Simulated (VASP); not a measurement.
## FeO (rocksalt type): single point with PBE

Crystal: FeO (rocksalt type).

```
CELL_PARAMETERS angstrom
0.00000 2.11134 2.11134
2.11134 0.00000 2.11134
2.11134 2.11134 0.00000
ATOMIC_POSITIONS crystal
Fe 0.00000 0.00000 0.00000
O 0.50000 0.50000 0.50000
```

| Quantity | Value |
| --- | --- |
| Program | VASP 6.6.1 |
| Task | single point |
| Functional | PBE |
| Potentials or basis | VASP PAW PBE potentials, release 64 (Fe, O) |
| Cutoff | 520 eV |
| k mesh | 16 × 16 × 16 |
| Occupations | fermi-dirac, width 0.08 eV |
| Spin | collinear spin, ferromagnetic start |
| Starting moments | [3.0, 0.0] μB |
| Dipole correction | no |
| Further INCAR settings | ALGO = Normal; EDIFF = 1e-07; NBANDS = 18 |

The pressure is 13.2 GPa, the band gap on the k mesh is zero (filled and empty bands overlap) and the net moment is 3.99 μB per cell. The site moments are Fe +3.60; O +0.31 μB. The valence electrons inside the program's atomic spheres are Fe 6.84; O 5.03.

Levels at points of the mesh, in eV from the Fermi level:
Spin up:
```
           k point  band 7  band 8  band 9  band 10  band 11  band 12
(0.00, 0.00, 0.00)   -3.92   -3.67   -3.67     0.46    15.69    17.58
(0.50, 0.00, 0.00)   -2.41   -0.12   -0.12     4.27     9.10    13.03
(0.50, 0.50, 0.00)   -2.70   -2.70   -2.63     5.78     9.17    11.12
```
Spin down:
```
           k point  band 3  band 4  band 5  band 6  band 7  band 8
(0.00, 0.00, 0.00)   -3.43   -3.43   -0.81   -0.81   -0.81    0.17
(0.50, 0.00, 0.00)   -5.51   -5.51    0.44    0.44    0.68    3.03
(0.50, 0.50, 0.00)   -4.68   -4.68   -2.35    0.78    0.82    0.82
```

Wall time 99 s on 1 thread of Intel(R) Xeon(R) Platinum 8375C CPU @ 2.90GHz (Ice Lake) (shared host), peak memory 0.2 GiB.

Caveat: the cell stands under pressure; a cell with one magnetic atom can't hold antiferromagnetic order, which such compounds often take; semilocal functionals often make such compounds metallic where correlation or magnetic order opens a gap, which also shifts bond lengths. With open d or f shells a metallic result of PBE can be an artefact of self-interaction; +U or a hybrid may open a gap.
